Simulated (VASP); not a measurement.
The system is WS2, a slab with vacuum.

```
W S
1.0
     3.11671    0.00000    0.00000
    -1.55835    2.69915    0.00000
     0.00000    0.00000   30.83257
W S
1 2
Direct
  0.33333 0.66667 0.29190
  0.66667 0.33333 0.34319
  0.66667 0.33333 0.24061
```

This cell differs from its parent crystal: strain -2.0%.

Base run:

* Program: VASP 6.6.1
* Functional: PBE
* Potentials or basis: VASP PAW PBE potentials, release 64 (W_sv, S)
* Cutoff: 520 eV
* k mesh: 12 × 12 × 1
* Occupations: fermi-dirac, width 0.02 eV
* Spin: no spin polarisation

Its results: band gap on the k mesh 1.96 eV (least direct gap 2.10 eV); largest force 0.315 eV/Å.

Task: The run is repeated on the same cell with these changes: functional from PBE to r2SCAN; occupations from fermi-dirac, width 0.02 eV to gaussian, width 0.01 eV. What comes out?

Result: Band gap on the k mesh 2.12 eV (least direct gap 2.24 eV); largest force 0.028 eV/Å.

Caveats: spin-orbit coupling is left out, which moves the levels of the heavy elements; the PAW data sets were made with another functional, which shifts forces and pressure a little (at least some runs).

A k mesh can miss the band edges.

Wall-clock times with 3 atoms in the input: PBE single point, 1.9 min; r2SCAN single point, 7.6 min. They ran on one MPI rank of Intel Xeon Platinum 8559C (Emerald Rapids). Launch command: `mpirun -np 1 vasp_std > vasp.out`. The times give a sense of scale, and aren't a controlled comparison. The hosts were shared, so the times are rough.
